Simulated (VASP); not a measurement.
Runs of VASP 6.6.1 on HgTe. The structure is that of space group F-43m (No. 216), or close to it. The cells are those of the table. 

```tsv
cell	gap on the mesh (eV)	pressure (GPa)
a = 4.607 Å, angles 60.0°, 2 atoms	none	2.6
a = 4.795 Å, angles 60.0°, 2 atoms	none	-1.7
a = 4.557 Å, angles 60.0°, 2 atoms	none	4.2
a = 4.840 Å, angles 60.0°, 2 atoms	none	(a)
```

Alike in all rows: task single point; level PBE; potentials or basis VASP PAW PBE potentials, release 64 (Hg, Te); no spin polarisation; k mesh 12 × 12 × 12; cutoff (eV) 500; smearing gaussian 0.1 eV.

**Question.** Fill in the values left out.

**Answer.** (a) -2.3.

Caveats: semilocal functionals underestimate gaps, and a narrow one can read as zero; spin-orbit coupling is left out, which moves the levels of the heavy elements; the cell stands under pressure (at least some runs).

A k mesh can miss the band edges, and the runs leave out spin-orbit coupling on Hg, Te.

A gap of «none» marks levels without a gap at the run's occupations.

Time and hardware: 4 timed runs behind this (PBE single point; inputs of 2 atoms) took 54 s to 1.9 min of wall time each, on one MPI rank of Intel Xeon (Emerald Rapids) or Intel Xeon 8481C. Launch command: `mpirun -np 1 vasp_std > vasp.out`. The hosts were shared with other jobs.
